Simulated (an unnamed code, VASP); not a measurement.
**Two plane-wave programs on KTaO3**

Contents of INCAR:

```
SYSTEM = KTaO3
PREC     = Accurate       ! precision mode
ENCUT    = 520            ! plane-wave cutoff, eV
EDIFF    = 1E-8           ! SCF threshold, eV
ISMEAR   = -1             ! smearing method
SIGMA    = 0.02           ! smearing width, eV
LREAL    = .False.        ! projectors in reciprocal space
LASPH    = .True.         ! aspherical terms in the spheres
NELM     = 120            ! most SCF steps
ALGO     = Normal         ! electronic algorithm
ISIF     = 2              ! what is computed and relaxed
LWAVE    = .False.        ! write WAVECAR
LCHARG   = .False.        ! write CHGCAR
GGA      = PS             ! functional
LEFG     = .True.       
NBANDS   = 27             ! bands
GGA_COMPAT= .False.
```

File KPOINTS:

```
Automatic mesh
0
Gamma
  3 3 3
  0 0 0
```

The input POSCAR:

```
KTaO3
1.0
    3.9883000000      0.0000000000      0.0000000000
    0.0000000000      3.9883000000      0.0000000000
    0.0000000000      0.0000000000      3.9883000000
K Ta O
1 1 3
Direct
    0.5000000000      0.5000000000      0.5000000000
    0.0000000000      0.0000000000      0.0000000000
    0.5000000000      0.0000000000      0.0000000000
    0.0000000000      0.5000000000      0.0000000000
    0.0000000000      0.0000000000      0.5000000000
```

Input for the unnamed code:

```yaml
crystal:
  lattice:
    - [3.9883, 0.0, 0.0]
    - [0.0, 3.9883, 0.0]
    - [0.0, 0.0, 3.9883]
  atoms:
    - { symbol: K, position: [0.5, 0.5, 0.5] }
    - { symbol: Ta, position: [0.0, 0.0, 0.0] }
    - { symbol: O, position: [0.5, 0.0, 0.0] }
    - { symbol: O, position: [0.0, 0.5, 0.0] }
    - { symbol: O, position: [0.0, 0.0, 0.5] }
kpoints:
  mp_grid: { grid: [3, 3, 3] }
scf:
  occupations: { method: fermi_dirac, width: 0.02 }
hamiltonian:
  xc: pbesol
  pseudopotentials: { kind: paw }
output:
  forces: true
  stress: true
  populations: true
  efg:
    quadrupole_moments_barn: { K: 0.0603, Ta: 3.17, O: -0.02558 }
    contact_densities: true
```

Alike in both runs: task electric field gradients; functional PBEsol; k mesh 3 × 3 × 3; occupations fermi-dirac, width 0.02 eV; no spin polarisation.

|  | VASP | unnamed code |
| --- | --- | --- |
| version | VASP 6.6.1 | unnamed code |
| potentials or method | VASP PAW PBE potentials, release 64 (K_sv, Ta_pv, O) | plane-wave PAW, scalar-relativistic |
| plane-wave cutoff (eV) | 520 | 420 |
| valence electrons in the cell | 38 | 40 |

The unnamed code gave:

- gap on the k mesh at the Fermi level (eV): 2.35
- pressure (GPa): -0.2
- size of Vzz on the site where it differs most (V/Å²): 16.5

Problem. Estimate VASP's values.

Solution. gap on the k mesh at the Fermi level (eV): 2.30; pressure (GPa): 0.6; size of Vzz on the site where it differs most (V/Å²): 13.8.

VASP's potentials were made for PBE, not for PBEsol. With one functional, cell and mesh, what is left measures potentials, basis and numerics. VASP's potentials hold 38 valence electrons a cell and the unnamed code's 40, so a difference there can come from the potentials and not from the codes.

The k mesh is coarse, so the values compare programs but aren't converged. Spin-orbit coupling is off throughout.

Run times:

|  | unnamed code | VASP |
| --- | --- | --- |
| wall time | 6 s | not given |
| run on | 1 thread | 1 core |
| processor | Intel Xeon at 2.6 GHz (Ice Lake) | Intel Xeon 8259CL |
| launch command | `dft run input.yaml --threads 1 --pin off --max-ram 2560MiB --backend cpu --events-out ev --progress --plain --runs-dir out` | `mpirun -np 1 vasp_std > vasp.out` |

Each time is that of a single run on a shared host, so it is rough. A run may also have computed things that aren't shown. The unnamed code was a development build.
